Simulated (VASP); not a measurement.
Here is a VASP 6.6.1 calculation.

The input INCAR:

```
PREC     = Accurate       # precision mode
ENCUT    = 520            # plane-wave cutoff, eV
EDIFF    = 1E-7           # SCF threshold, eV
ISMEAR   = 0              # smearing method
SIGMA    = 0.15           # smearing width, eV
LREAL    = False          # projectors in reciprocal space
LASPH    = True           # aspherical terms in the spheres
NELM     = 100            # most SCF steps
ALGO     = Normal         # electronic algorithm
ISIF     = 2              # what is computed and relaxed
LWAVE    = False          # write WAVECAR
LCHARG   = False          # write CHGCAR
GGA      = PS             # functional
NBANDS   = 16             # bands
```

File KPOINTS:

```
regular mesh
0
Gamma
  14 14 14
```

POSCAR

```
HgTe
1.0
    0.7857430856      3.6604129110      3.6604129110
    3.6604129110      0.7857430856      3.6604129110
    3.6604129110      3.6604129110      0.7857430856
Hg Te
1 1
Direct
    0.0000000000      0.0000000000      0.0000000000
    0.7500000000      0.7500000000      0.7500000000
```

Potentials or basis: VASP PAW PBE potentials, release 64 (Hg, Te).

Command:

```bash
$ cat potpaw_PBE.64/Hg/POTCAR potpaw_PBE.64/Te/POTCAR > POTCAR
$ mpirun -np 1 vasp_std > vasp.out
```

(1) What does it give for the band gap on the k mesh?

(2) Predict the pressure.

(3) Predict the largest force.

## Answers

(1) zero (band 9 reaches 3.72 eV, above the bottom of band 10 at 3.27 eV).

(2) 9.0 GPa.

(3) 1.206 eV/Å.

Caveat: the PAW data sets were made with another functional, which shifts forces and pressure a little; spin-orbit coupling is left out, which moves the levels of the heavy elements.

Time and hardware: the PBEsol single point behind this (2 atoms in its input) took 11 min (wall time) on one MPI rank of Intel Xeon Platinum 8488C (Sapphire Rapids). The host was shared with other jobs, which can slow a run.
